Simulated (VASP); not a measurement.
# Be3SeO2 (P4/mmm) in VASP: relaxation of cell and atoms with PBE

Aim: the relaxation of cell and atoms of Be3SeO2 with PBE.

Program: VASP 6.6.1. These are calculated values, not measurements. Logs are shortened: lines on timing, memory, paths and dates and some standing lists are left out, and cuts for length are marked.

## Step 1: The cell of the first run

The structure is tetragonal, space group P4/mmm (No. 123). Conventional cell: a = 2.600 Å, b = 2.600 Å, c = 8.372 Å, α = 90.00°, β = 90.00°, γ = 90.00°. Be (site symmetry 4mm) has 4 O at 2.08 Å and 5 Be at 2.25 to 2.60 Å and 4 Se at 2.67 Å within 2.8 Å. Within 3.0 Å of Be (site symmetry 4/mmm) lie 8 O at 2.24 Å and 6 Be at 2.25 to 2.60 Å. Within 3.4 Å of Se (site symmetry 4/mmm) lie 4 Se at 2.60 Å and 8 Be at 2.67 Å and 2 O at 2.91 Å. O (site symmetry 4mm) has 8 Be at 2.08 to 2.24 Å and 5 O at 2.54 to 2.60 Å within 2.8 Å.

The cell was generated, and may not be a known phase.

## Step 2: Relaxation of cell and atoms, PBE

The input, INCAR:

```
SYSTEM = Be3SeO2
PREC = Accurate
ENCUT = 800
EDIFF = 1E-7
ISMEAR = 0
SIGMA = 0.1
LREAL = .False.
LASPH = .True.
NELM = 120
ALGO = Normal
ISIF = 3
LWAVE = .False.
LCHARG = .False.
GGA = PE
IBRION = 2
NSW = 100
EDIFFG = -0.01
GGA_COMPAT = .False.
NELMIN = 4
KPAR = 8
```

The input, KPOINTS:

```
Automatic mesh
0
Gamma
  14 14 6
  0 0 0
```

The input, POSCAR:

```
Be3SeO2
1.0
    2.5997340463      0.0000000000      0.0000000000
    0.0000000000      2.5997340463      0.0000000000
    0.0000000000      0.0000000000      8.3724890287
Be Se O
3 1 2
Direct
    0.0000000000      0.0000000000      0.7685938929
    0.0000000000      0.0000000000      0.2314061071
    0.0000000000      0.0000000000      0.5000000000
    0.5000000000      0.5000000000      0.0000000000
    0.5000000000      0.5000000000      0.3480353300
    0.5000000000      0.5000000000      0.6519646700
```

Potentials or basis: VASP PAW PBE potentials, release 64 (Be, Se, O).

On the command line:

```sh
$ cat potpaw_PBE.64/Be/POTCAR potpaw_PBE.64/Se/POTCAR potpaw_PBE.64/O/POTCAR > POTCAR
$ mpirun -np 8 vasp_std > vasp.out
```

OUTCAR:

```text
SYSTEM = Be3SeO2
   PREC = Accurate
   ENCUT = 800
   EDIFF = 1E-7
   ISMEAR = 0
   LREAL = .False.
   LASPH = .True.
   NELM = 120
   ISIF = 3
   GGA = PE
   IBRION = 2
   NSW = 100
   EDIFFG = -0.01
   NELMIN = 4

 ion  position               nearest neighbor table
   1  0.000  0.000  0.769-   6 2.08   6 2.08   6 2.08   6 2.08   3 2.25
   2  0.000  0.000  0.231-   5 2.08   5 2.08   5 2.08   5 2.08   3 2.25
   3  0.000  0.000  0.500-   1 2.25   2 2.25
   4  0.500  0.500  0.000-
   5  0.500  0.500  0.348-   2 2.08   2 2.08   2 2.08   2 2.08
   6  0.500  0.500  0.652-   1 2.08   1 2.08   1 2.08   1 2.08

  LATTYP: Found a simple tetragonal cell.
 ALAT       =     2.5997340463
 C/A-ratio  =     3.2205175143

  Lattice vectors:

 A1 = (   2.5997340463,   0.0000000000,   0.0000000000)
 A2 = (   0.0000000000,   2.5997340463,   0.0000000000)
 A3 = (   0.0000000000,   0.0000000000,   8.3724890287)

Analysis of symmetry for initial positions (statically):
=====================================================================
 Subroutine PRICEL returns:
 Original cell was already a primitive cell.

 Routine SETGRP: Setting up the symmetry group for a
 simple tetragonal supercell.

 Subroutine GETGRP returns: Found 16 space group operations
 (whereof 16 operations were pure point group operations)
 out of a pool of 16 trial point group operations.

The static configuration has the point symmetry D_4h.

Analysis of symmetry for dynamics (positions and initial velocities):
=====================================================================
 Subroutine PRICEL returns:
 Original cell was already a primitive cell.

 Routine SETGRP: Setting up the symmetry group for a
 simple tetragonal supercell.

 Subroutine GETGRP returns: Found 16 space group operations
 (whereof 16 operations were pure point group operations)
 out of a pool of 16 trial point group operations.

The dynamic configuration has the point symmetry D_4h.

 Subroutine INISYM returns: Found 16 space group operations
 (whereof 16 operations are pure point group operations),
 and found     1 'primitive' translations

----------------------------------------------------------------------------------------

                                     Primitive cell

  volume of cell :      56.5864

  direct lattice vectors                    reciprocal lattice vectors
     2.599734046  0.000000000  0.000000000     0.384654731  0.000000000  0.000000000
     0.000000000  2.599734046  0.000000000     0.000000000  0.384654731  0.000000000
     0.000000000  0.000000000  8.372489029     0.000000000  0.000000000  0.119438795

  length of vectors
     2.599734046  2.599734046  8.372489029     0.384654731  0.384654731  0.119438795

  position of ions in fractional coordinates (direct lattice)
     0.000000000  0.000000000  0.768593893
     0.000000000  0.000000000  0.231406107
     0.000000000  0.000000000  0.500000000
     0.500000000  0.500000000  0.000000000
     0.500000000  0.500000000  0.348035330
     0.500000000  0.500000000  0.651964670

  ion indices of the primitive-cell ions
   primitive index   ion index
                 1           1
                 2           2
                 3           3
                 4           4
                 5           5
                 6           6

----------------------------------------------------------------------------------------

 KPOINTS: Automatic mesh

Automatic generation of k-mesh.
 Grid dimensions read from file:
 generate k-points for:   14   14    6

 Generating k-lattice:

  Cartesian coordinates                     Fractional coordinates (reciprocal lattice)
     0.027475338  0.000000000  0.000000000     0.071428571  0.000000000  0.000000000
     0.000000000  0.027475338  0.000000000     0.000000000  0.071428571  0.000000000
     0.000000000  0.000000000  0.019906466     0.000000000  0.000000000  0.166666667

  Length of vectors
     0.027475338  0.027475338  0.019906466

  Shift w.r.t. Gamma in fractional coordinates (k-lattice)
     0.000000000  0.000000000  0.000000000

 Subroutine IBZKPT returns following result:
 ===========================================

 Found    144 irreducible k-points:

 Following reciprocal coordinates:
            Coordinates               Weight
  0.000000  0.000000  0.000000      1.000000
  0.071429  0.000000  0.000000      4.000000
  0.142857  0.000000  0.000000      4.000000
  0.214286  0.000000  0.000000      4.000000
  0.285714  0.000000  0.000000      4.000000
  0.357143  0.000000  0.000000      4.000000
[... 16 lines left out ...]
  0.285714  0.214286  0.000000      8.000000
  0.357143  0.214286  0.000000      8.000000
 [... further k-points ...]
   k-points           NKPTS =    144   k-points in BZ     NKDIM =    144   number of bands    NBANDS=     16
   number of dos      NEDOS =    301   number of ions     NIONS =      6
   total plane-waves  NPLWV =  46080
   dimension x,y,z NGX =    24 NGY =   24 NGZ =   80
   dimension x,y,z NGXF=    48 NGYF=   48 NGZF=  160
   ions per type =               3   1   2
   NGX,Y,Z   is equivalent  to a cutoff of  15.35, 15.35, 15.88 a.u.
   NGXF,Y,Z  is equivalent  to a cutoff of  30.69, 30.69, 31.77 a.u.
 SYSTEM =  Be3SeO2
   PREC   = accura    normal or accurate (medium, high low for compatibility)
   ISTART =      0    job   : 0-new  1-cont  2-samecut
   ICHARG =      2    charge: 1-file 2-atom 10-const
   ISPIN  =      1    spin polarized calculation?
   LNONCOLLINEAR =      F non collinear calculations
   LSORBIT =      F    spin-orbit coupling
   LASPH  =      T    aspherical Exc in radial PAW
   ENCUT  =  800.0 eV  58.80 Ry    7.67 a.u.   6.00  6.00 19.31*2*pi/ulx,y,z
   NELM   =    120;   NELMIN=  4; NELMDL= -5     # of ELM steps
   EDIFF  = 0.1E-06   stopping-criterion for ELM
   LREAL  =      F    real-space projection
   EDIFFG = -.1E-01   stopping-criterion for IOM
   NSW    =    100    number of steps for IOM
   IBRION =      2    ionic relax: 0-MD 1-quasi-New 2-CG
   NFREE  =      1    steps in history (QN), initial steepest desc. (CG)
   ISIF   =      3    stress and relaxation
   ISYM   =      2    0-nonsym 1-usesym 2-fastsym
   POTIM  = 0.5000    time-step for ionic-motion
   TEBEG  =    0.0;   TEEND  =   0.0 temperature during run
   PSTRESS=    0.0 pullay stress
   NELECT =      24.0000    total number of electrons
   NUPDOWN=      -1.0000    fix difference up-down
   EMIN   =  10.00;   EMAX   =-10.00  energy-range for DOS
   EFERMI =   0.00;   METHOD = LEGACY
   ISMEAR =     0;   SIGMA  =   0.10  broadening in eV -4-tet -1-fermi 0-gaus
   EFERMI_NEDOS =   21; number of points for ismear=-14 and -15
   IALGO  =     38    algorithm
   IMIX   =      4    mixing-type and parameters
     AMIX     =   0.40;   BMIX     =  1.00
     AMIX_MAG =   1.60;   BMIX_MAG =  1.00
  volume/ion in A,a.u.               =       9.43        63.64
  Fermi-wavevector in a.u.,A,eV,Ry     =   1.230008  2.324377 20.584506  1.512919
  Thomas-Fermi vector in A             =   2.364873
   LORBIT       =      0    0 simple, 1 ext, 2 COOP (PROOUT), +10 PAW based schemes
   GGA     = PE    functional components
   LHFCALC =     F    Hartree Fock is set to
   AEXX    =    0.0000 exact exchange contribution
   IVDW    =     0    specifies the selected vdW correction
   LEPSILON=     F    determine dielectric tensor
   LRPA    =     F    only Hartree local field effects (RPA)
 conjugate gradient relaxation of ions
 non-spin polarized calculation
 Gauss-broadening in eV      SIGMA  =   0.10
  energy-cutoff  :      800.00
  volume of cell :       56.59
 maximum number of plane-waves:      2944
 NGX is ok and might be reduce to    24

--------------------------------------- Ionic step        1  -------------------------------------------

 number of electron      24.0000004 magnetization

 Free energy of the ion-electron system (eV)
  ---------------------------------------------------
  ext. energy  EPLUGINS =         0.00000000
  ---------------------------------------------------
  free energy    TOTEN  =       -26.10118786 eV

  energy without entropy =      -26.09513076  energy(sigma->0) =      -26.09815931

------------------------ aborting loop because EDIFF is reached ----------------------------------------

  FORCE on cell =-STRESS in cart. coord.  units (eV):
  Direction    XX          YY          ZZ          XY          YZ          ZX
  --------------------------------------------------------------------------------------
  -------------------------------------------------------------------------------------
  Total       -1.2548638     -1.2548638      1.0508494      0.0000000     -0.0000000      0.0000000
  in kB      -35.5299632    -35.5299632     29.7535386      0.0000000     -0.0000000      0.0000000
  external PRESSURE =     -13.7687959 kB  Pullay stress =       0.0000000 kB
[... 1019 lines left out ...]
      2     -15.3702      2.00000
      3     -10.1464      2.00000
      4      -3.6732      2.00000
      5      -3.6512      2.00000
      6      -1.6342      2.00000
[... 8 lines left out ...]
     15       6.4926      0.00000
     16      10.0547      0.00000

 [... further k-points ...]

[... ionic steps 4 to 62 ...]

--------------------------------------- Ionic step       63  -------------------------------------------

 number of electron      23.9999985 magnetization

------------------------ aborting loop because EDIFF is reached ----------------------------------------

  FORCE on cell =-STRESS in cart. coord.  units (eV):
  Direction    XX          YY          ZZ          XY          YZ          ZX
  --------------------------------------------------------------------------------------
  -------------------------------------------------------------------------------------
  Total       -0.0122468     -0.0122468     -0.0983037      0.0000000     -0.0000000     -0.0000000
  in kB       -0.2526519     -0.2526519     -2.0280089      0.0000000     -0.0000000     -0.0000000
  external PRESSURE =      -0.8444375 kB  Pullay stress =       0.0000000 kB
[... 65 lines left out ...]
  energy  without entropy=      -30.7674161148  energy(sigma->0) =      -30.77069652

--------------------------------------- Ionic step       65  -------------------------------------------

 number of electron      23.9999982 magnetization

 Free energy of the ion-electron system (eV)
  ---------------------------------------------------
  ext. energy  EPLUGINS =         0.00000000
  ---------------------------------------------------
  free energy    TOTEN  =       -30.77402223 eV

  energy without entropy =      -30.76741340  energy(sigma->0) =      -30.77071782

 E-fermi :   3.5978     XC(G=0):  -9.2319

 val. band max:        3.5903189482   @ k =   0.5000   0.2857   0.0000
 cond. band min:       3.6011939067   @ k =   0.5000   0.2857   0.1667
 fundamental gap:      0.0108749584
 Fermi energy:         3.5978498758

 k-point     1 :       0.0000    0.0000    0.0000
  band No.  band energies     occupation
      1     -16.5407      2.00000
      2     -16.5379      2.00000
      3     -14.4717      2.00000
      4      -3.0475      2.00000
      5      -2.9928      2.00000
      6      -1.4661      2.00000
[... 480 lines left out ...]
  FREE ENERGIE OF THE ION-ELECTRON SYSTEM (eV)
  ---------------------------------------------------
  free  energy   TOTEN  =       -30.7740222308 eV

  energy  without entropy=      -30.7674134037  energy(sigma->0) =      -30.77071782

 reached required accuracy - stopping structural energy minimisation
```

Wall time 27 min (8 MPI ranks of Intel Xeon Platinum 8259CL at 2.50GHz (Skylake/Cascade Lake), shared host); peak memory 0.46 GiB.

What came out:

| Quantity | Value |
| --- | --- |
| Free energy | -30.7740 eV |
| Relaxed volume | 12.93 Å³/atom |
| Relaxed cell | a = 2.414 Å, b = 2.414 Å, c = 13.309 Å, α = 90.00°, β = 90.00°, γ = 90.00° |
| Space group after relaxing (to 0.1 Å) | P4/mmm (No. 123) |
| Energy gained by relaxing | 778.8 meV/atom |
| Ionic steps | 65 |
| Pressure after relaxing | 0.0 GPa |
| Largest force after relaxing | 0.008 eV/Å |
| Band gap on the k mesh | zero (bands 12 and 13 overlap by 3.24 eV) |

Forces in eV/Å, atoms in the order of the input:
```
Be   0.000  0.000  0.008
Be   0.000  0.000 -0.008
Be   0.000  0.000  0.000
Se   0.000  0.000  0.000
O    0.000  0.000  0.008
O    0.000  0.000 -0.008
```

The path:
```tsv
step	energy change (eV)	largest force (eV/Å)	pressure (GPa)	volume (Å³)
1	0.0000	0.3809	-1.38	56.59
3	-0.0335	0.3543	2.06	55.57
5	-0.1050	0.1602	-0.41	58.28
7	-0.1360	0.6050	-2.21	60.88
9	-0.4925	1.7224	-5.21	71.91
11	-0.5135	1.4370	-4.92	71.04
13	-0.5183	1.4712	-4.97	71.18
15	-0.5360	1.6341	-5.20	71.80
17	-0.5620	1.8781	-5.50	72.66
19	-0.6917	1.8797	-5.49	72.84
21	-1.1846	1.9874	-5.28	73.51
23	-2.4024	3.0460	-2.97	75.55
25	-2.3131	3.8345	-1.81	75.99
27	-3.6511	2.0722	4.50	75.00
29	-3.9280	1.0535	10.83	74.16
31	-4.2273	0.4621	-0.56	81.33
33	-4.2815	0.3870	-0.25	81.89
35	-4.2989	0.3334	0.13	82.38
37	-4.3605	0.2433	-1.82	83.19
39	-4.4181	0.3770	-4.26	84.09
41	-4.5389	0.4036	-1.96	81.10
43	-4.6243	0.4157	2.84	75.89
45	-4.6570	0.1886	1.07	75.67
47	-4.6698	0.0484	-0.32	77.41
49	-4.6707	0.0431	0.21	77.20
51	-4.6710	0.0297	0.10	77.34
53	-4.6712	0.0247	-0.02	77.53
55	-4.6716	0.0412	0.15	77.57
57	-4.6718	0.0401	0.09	77.61
59	-4.6721	0.0359	-0.16	77.77
61	-4.6722	0.0333	-0.27	77.84
63	-4.6727	0.0047	-0.08	77.66
65	-4.6728	0.0082	-0.03	77.58
```

Final structure:
```xyz
6
Lattice="2.4143 0.0000 0.0000 0.0000 2.4143 0.0000 0.0000 0.0000 13.3092" Properties=species:S:1:pos:R:3 pbc="T T T"
Be    0.0000    0.0000    9.8242
Be    0.0000    0.0000    3.4850
Be    0.0000    0.0000    6.6546
Se    1.2071    1.2071    0.0000
O     1.2071    1.2071    3.4942
O     1.2071    1.2071    9.8150
```

Levels at points of the mesh, in eV from the Fermi level:
```csv
k point,band 10,band 11,band 12,band 13,band 14,band 15
"(0.00, 0.00, 0.00)",-2.80,-2.80,-0.55,2.95,5.15,5.15
"(0.50, 0.00, 0.00)",-1.69,-1.41,-1.41,0.02,2.26,3.87
"(0.50, 0.50, 0.00)",-1.86,-1.84,1.60,2.03,2.03,2.59
"(0.00, 0.00, 0.50)",-2.80,-2.80,-0.69,3.47,4.55,5.15
"(0.50, 0.00, 0.50)",-1.54,-1.41,-1.41,0.02,2.43,3.29
"(0.50, 0.50, 0.50)",-1.86,-1.83,1.60,2.03,2.03,2.59
```

Caveat: the volume moved by over 15 % at a fixed basis, so the end points are rough; this functional lacks dispersion, which binds layers or chains, so the pressure and a relaxed spacing across them are unreliable.
